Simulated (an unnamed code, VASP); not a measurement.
# Ti3O4 in VASP and in the unnamed code

File INCAR:

```
SYSTEM = Ti3O4
ALGO = Normal
EDIFF = 1E-6
ENCUT = 520
GGA = PS
ISIF = 2
ISMEAR = 0
LASPH = .TRUE.
LCHARG = .FALSE.
LREAL = .FALSE.
LWAVE = .FALSE.
NBANDS = 39
NELM = 80
PREC = Accurate
SIGMA = 0.15
```

The input KPOINTS:

```
k-points
0
G
  8 8 14
  0 0 0
```

POSCAR

```
Ti3O4
1.0
    2.9128162305     -4.0303540204      0.0000000000
    2.9128162305      4.0303540204      0.0000000000
    0.0000000000      0.0000000000      2.9690273776
Ti O
3 4
Direct
   -0.0036859680      0.0036859680      0.5000000000
    0.5068754304      0.0024688981      0.0000000000
   -0.0024688981      0.4931245696      0.0000000000
    0.7651037164      0.7604629052      0.0000000000
    0.2554782306      0.7445217694      0.5000000000
    0.2395370948      0.2348962836      0.0000000000
    0.7377251202      0.2622748798      0.5000000000
```

Input for the unnamed code:

```yaml
crystal:
  lattice:
    - [2.9128162305, -4.0303540204, 0.0]
    - [2.9128162305, 4.0303540204, 0.0]
    - [0.0, 0.0, 2.9690273776]
  atoms:
    - { symbol: Ti, position: [-0.003685968, 0.003685968, 0.5] }
    - { symbol: Ti, position: [0.5068754304, 0.0024688981, 0.0] }
    - { symbol: Ti, position: [-0.0024688981, 0.4931245696, 0.0] }
    - { symbol: O, position: [0.7651037164, 0.7604629052, 0.0] }
    - { symbol: O, position: [0.2554782306, 0.7445217694, 0.5] }
    - { symbol: O, position: [0.2395370948, 0.2348962836, 0.0] }
    - { symbol: O, position: [0.7377251202, 0.2622748798, 0.5] }
basis:
  ecutwfc: 420
kpoints:
  mp_grid: { grid: [8, 8, 14] }
hamiltonian:
  xc: pbesol
scf:
  occupations: { method: gaussian, width: 0.15 }
output:
  forces: true
  stress: true
  eigenvalues: true
```

Change from the starting cell: mode 1 (-194.0 1/cm) frozen in, largest displacement +0.033 Å.

Alike in both runs: task single point; functional PBEsol; k mesh 8 × 8 × 14; occupations gaussian, width 0.15 eV; no spin polarisation.

```csv
,VASP,unnamed code
version,VASP 6.6.1,unnamed code
potentials or method,"VASP PAW PBE potentials, release 64 (Ti_sv, O)","scalar-relativistic, plane waves, PAW"
plane-wave cutoff (eV),520,420
valence electrons in the cell,60,60
```

```tsv
	VASP	unnamed code	unnamed code less VASP
gap on the k mesh at the Fermi level (eV)	none	none	-
pressure (GPa)	0.8	0.0	-0.76
traceless stress, the component that is largest in VASP (GPa)	-0.78	-0.69	+0.090
rms of the force components (eV/Å)	0.076	0.080	+0.0042
```

VASP's potentials were made for PBE, not for PBEsol. Atom by atom the forces differ by 0.012 eV/Å (rms over components). A gap of «none» marks a metal or a gap that the smearing closes.

Time and hardware:

|  | VASP | unnamed code |
| --- | --- | --- |
| wall time | not given | 42 s |
| run on | 1 core | 2 threads |
| processor | Intel Xeon Platinum 8488C (Sapphire Rapids) | Intel Xeon at 2.5 GHz (Skylake/Cascade Lake) |
| launch command | `mpirun -np 1 vasp_std > vasp.out` | `dft run input.yaml --threads 2 --pin off --max-ram 5120MiB --backend cpu --events-out ev --progress --plain --runs-dir out` |

Each run was timed once on a host shared with other jobs, which can slow it. A time includes anything else that the run computed. The unnamed code was a development build.
